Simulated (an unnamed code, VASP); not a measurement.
Two plane-wave programs on Hf

The input INCAR:

```
ALGO = Normal ; EDIFF = 1E-7
EDIFFG = -0.001 ; ENCUT = 600
IBRION = 2 ; ISIF = 3
ISMEAR = -1 ; LASPH = True
LCHARG = False ; LREAL = False
LWAVE = False ; NELM = 100
NSW = 80 ; PREC = Accurate
SIGMA = 0.15
```

Contents of KPOINTS:

```
k-points
0
Gamma
  12 12 8
```

Contents of POSCAR:

```
Hf
1.0
    3.1180173880      0.0000000028      0.0000000000
   -1.5590086964      2.7002822660      0.0000000000
    0.0000000000      0.0000000000      4.9467398315
Hf
2
Direct
    0.3333333333      0.6666666667      0.2500000000
    0.6666666667      0.3333333333      0.7500000000
```

Input for the unnamed code:

```yaml
crystal:
  lattice:
    - [3.118017388, 2.8e-09, 0.0]
    - [-1.5590086964, 2.700282266, 0.0]
    - [0.0, 0.0, 4.9467398315]
  atoms:
    - { symbol: Hf, position: [0.3333333333, 0.6666666667, 0.25] }
    - { symbol: Hf, position: [0.6666666667, 0.3333333333, 0.75] }
basis:
  ecutwfc: 600.0
kpoints:
  mp_grid: { grid: [12, 12, 8] }
hamiltonian:
  xc: lda
  pseudopotentials: { kind: paw, paw: { folder: soft_1 } }
scf:
  occupations: { method: fermi_dirac, width: 0.15 }
output:
  forces: true
  stress: true
  eigenvalues: true
relax:
  adjacent_minimum: "off"
  f_tol: 0.001
  max_steps: 60
  cell: { stress_tol: 0.01 }
```

Alike in both runs: task relaxation of cell and atoms; functional LDA; k mesh 12 × 12 × 8; occupations fermi-dirac, width 0.15 eV; no spin polarisation.

|  | VASP | unnamed code |
| --- | --- | --- |
| version | VASP 6.6.1 | unnamed code |
| potentials or method | VASP PAW LDA potentials, release 64 (Hf_pv), cutoff 600 eV | scalar-relativistic, plane waves, PAW |
| valence electrons in the cell | 20 | 52 |

The unnamed code gave:

- gap on the k mesh at the Fermi level, each at its own relaxed structure (eV): none
- relaxed volume (Å³/atom): 20.85
- relaxed cell length with the largest relative difference (Å): 3.116

Which values does VASP return?

gap on the k mesh at the Fermi level, each at its own relaxed structure (eV): none; relaxed volume (Å³/atom): 20.87; relaxed cell length with the largest relative difference (Å): 3.117.

LDA's correlation is that of Perdew and Zunger in VASP and of Perdew and Wang (1992) in the unnamed code. A gap of «none» marks a metal or a gap that the smearing closes. VASP's potentials hold 20 valence electrons a cell and the unnamed code's 52, so a difference there can come from the potentials and not from the codes.

Spin-orbit coupling is off throughout.

How long it took:

|  | unnamed code | VASP |
| --- | --- | --- |
| wall time | 13 s | not given |
| run on | 4 threads | 1 core |
| processor | Intel Xeon Platinum 8259CL (Skylake/Cascade Lake) | AMD EPYC 9R45 (Zen 5) |
| launch command | `dft run input.yaml --threads 4 --pin off --max-ram 10240MiB --backend cpu --events-out ev --progress --plain --runs-dir out` | `mpirun -np 1 vasp_std > vasp.out` |

Each time is that of a single run on a shared host, so it is rough. The unnamed code's time covers its whole relaxation, of 4 steps. The unnamed code was a development build.
